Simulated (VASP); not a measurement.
Crystal: SrTiC.

```
Sr Ti C
1.0
     4.12419    0.00000    0.00000
    -2.06209    3.57165    0.00000
     0.00000    0.00000    4.38970
Sr Ti C
1 1 1
Direct
  0.00000 0.00000 0.00000
  0.66667 0.33333 0.50000
  0.33333 0.66667 0.50000
```

The cell was generated, and may not be a known phase.

* Program: VASP 6.6.1
* Task: relaxation of cell and atoms
* Functional: PBE
* Potentials or basis: VASP PAW PBE potentials, release 64 (Sr_sv, Ti_sv, C)
* Cutoff: 600 eV
* k mesh: 6 × 6 × 4
* Occupations: gaussian, width 0.1 eV
* Spin: no spin polarisation

At the start: pressure -10.7 GPa; volume 21.55 Å³/atom.

Task: How do energy, volume and symmetry change on relaxing?

Result: Over 8 steps the energy falls by 358.4 meV/atom and the volume is 19.76 Å³/atom (-8.3 %); space group P-6m2 (No. 187, to 0.1 Å) before and after.

The path:
| step | energy change (eV) | largest force (eV/Å) | pressure (GPa) | volume (Å³) |
| --- | --- | --- | --- | --- |
| 1 | 0.0000 | 0.0000 | -10.71 | 64.66 |
| 2 | -0.7396 | 0.0000 | 7.17 | 51.80 |
| 3 | -0.7573 | 0.0000 | 4.03 | 53.17 |
| 4 | -0.9330 | 0.0000 | 3.10 | 54.93 |
| 5 | -0.9954 | 0.0000 | 2.68 | 59.51 |
| 6 | -1.0629 | 0.0000 | 2.39 | 57.71 |
| 7 | -1.0619 | 0.0000 | -2.17 | 60.96 |
| 8 | -1.0752 | 0.0000 | 0.03 | 59.27 |

Final structure:
```yaml
crystal:
  lattice:
    - [3.64370, 0.00000, 0.00000]
    - [-1.82185, 3.15554, 0.00000]
    - [0.00000, 0.00000, 5.15496]
  atoms:
    - { symbol: Sr, position: [0.00000, 0.00000, 0.00000] }
    - { symbol: Ti, position: [0.66667, 0.33333, 0.50000] }
    - { symbol: C, position: [0.33333, 0.66667, 0.50000] }
```

Caveat: a cell axis changed by over 15 % at a fixed basis, so the end point is rough.

Run time: the PBE cell relaxation behind this (3 atoms in its input) took 3.3 min on one MPI rank of Intel Xeon 8481C. Launch command: `mpirun -np 1 vasp_std > vasp.out`. The host was shared with other jobs, which can slow a run.
